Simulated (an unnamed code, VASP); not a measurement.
RbBr3 in VASP and in the unnamed code

Contents of INCAR:

```
SYSTEM = RbBr3
  PREC = Accurate
  ENCUT = 500
  EDIFF = 1E-6
  ISMEAR = -1
  SIGMA = 0.5
  LREAL = .FALSE.
  LASPH = .TRUE.
  NELM = 120
  ALGO = Normal
  ISIF = 2
  LWAVE = .FALSE.
  LCHARG = .FALSE.
  GGA = PE
  NBANDS = 23
  GGA_COMPAT = .FALSE.
```

The input KPOINTS:

```
Automatic mesh
0
G
  14 14 14
  0 0 0
```

The input POSCAR:

```
RbBr3
1.0
   -2.2585671000      2.2585671000      6.4370042300
    2.2585671000     -2.2585671000      6.4370042300
    2.2585671000      2.2585671000     -6.4370042300
Rb Br
1 3
Direct
    0.0000000000      0.0000000000      0.0000000000
    0.7500000000      0.2500000000      0.5000000000
    0.2500000000      0.7500000000      0.5000000000
    0.5000000000      0.5000000000      0.0000000000
```

Input for the unnamed code:

```yaml
crystal:
  lattice:
    - [-2.2585671, 2.2585671, 6.43700423]
    - [2.2585671, -2.2585671, 6.43700423]
    - [2.2585671, 2.2585671, -6.43700423]
  atoms:
    - { symbol: Rb, position: [0.0, 0.0, 0.0] }
    - { symbol: Br, position: [0.75, 0.25, 0.5] }
    - { symbol: Br, position: [0.25, 0.75, 0.5] }
    - { symbol: Br, position: [0.5, 0.5, 0.0] }
basis:
  ecutwfc: 420
kpoints:
  mp_grid: { grid: [14, 14, 14] }
hamiltonian:
  xc: pbe
scf:
  occupations: { method: fermi_dirac, width: 0.5 }
output:
  forces: true
  stress: true
  eigenvalues: true
```

Alike in both runs: task single point; functional PBE; k mesh 14 × 14 × 14; occupations fermi-dirac, width 0.5 eV; no spin polarisation.

|  | VASP | unnamed code |
| --- | --- | --- |
| version | VASP 6.6.1 | unnamed code |
| potentials or method | VASP PAW PBE potentials, release 64 (Rb_sv, Br) | scalar-relativistic, plane waves, PAW |
| plane-wave cutoff (eV) | 500 | 420 |
| valence electrons in the cell | 30 | 30 |

|  | VASP | unnamed code | unnamed code less VASP |
| --- | --- | --- | --- |
| gap on the k mesh at the Fermi level (eV) | none | none | - |
| pressure (GPa) | 2.4 | 2.4 | -0.03 |
| traceless stress, the component that is largest in VASP (GPa) | -1.70 | -1.68 | +0.023 |

A gap of «none» marks a metal or a gap that the smearing closes. The functional is the same, so the differences come from potentials, cutoffs and numerics.
